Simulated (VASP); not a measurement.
Wanted: the native input for a VASP 6.6.1 run.

| Quantity | Value |
| --- | --- |
| Task | single point |
| Functional | PBE |
| Potentials or basis | VASP PAW PBE potentials, release 64 (Al, As) |
| Cutoff | 500 eV |
| k mesh | 6 × 6 × 2 |
| Occupations | gaussian, width 0.1 eV |
| Spin | no spin polarisation |
| Dipole correction | no |
| Further INCAR settings | ALGO = Normal; EDIFF = 1e-06; NBANDS = 19 |

The structure of Al5As lies in POSCAR:

```
Al5As
1.0
    2.9026040519      0.0000000000      0.0000000000
   -1.4513020260      2.5137288461      0.0000000000
    0.0000000000      0.0000000000     14.0481890376
Al As
5 1
Direct
    0.3333333333      0.6666666667      0.1703300135
    0.6666666667      0.3333333333      0.3331921633
    0.6666666667      0.3333333333      0.8296699865
    0.3333333333      0.6666666667      0.6668078367
    0.0000000000      0.0000000000      0.5000000000
    0.0000000000      0.0000000000      0.0000000000
```

These files were run (other wordings do the same):

INCAR

```
  ALGO = Normal
  EDIFF = 1E-6
  ENCUT = 500
  GGA = PE
  GGA_COMPAT = False
  ISIF = 2
  ISMEAR = 0
  LASPH = True
  LCHARG = False
  LREAL = False
  LWAVE = False
  NBANDS = 19
  NELM = 120
  PREC = Accurate
  SIGMA = 0.1
```

KPOINTS

```
k-points
0
Gamma
  6 6 2
```

Potentials or basis: VASP PAW PBE potentials, release 64 (Al, As).

The run is started by

```console
$ cat potpaw_PBE.64/Al/POTCAR potpaw_PBE.64/As/POTCAR > POTCAR
$ mpirun -np 1 vasp_std > vasp.out
```

It gave:

```json
{
 "Pressure": "0.0 GPa",
 "Largest force": "0.067 eV/Å",
 "Band gap on the k mesh": "zero (bands 10 and 11 overlap by 7.34 eV)"
}
```

Caveat: the k points lie up to 0.42 Å⁻¹ apart, too coarse for converged energies and pressures of a metal.

It took 23 s on 1 thread of Intel Xeon 8481C, on a shared host, peak memory 0.23 GiB.
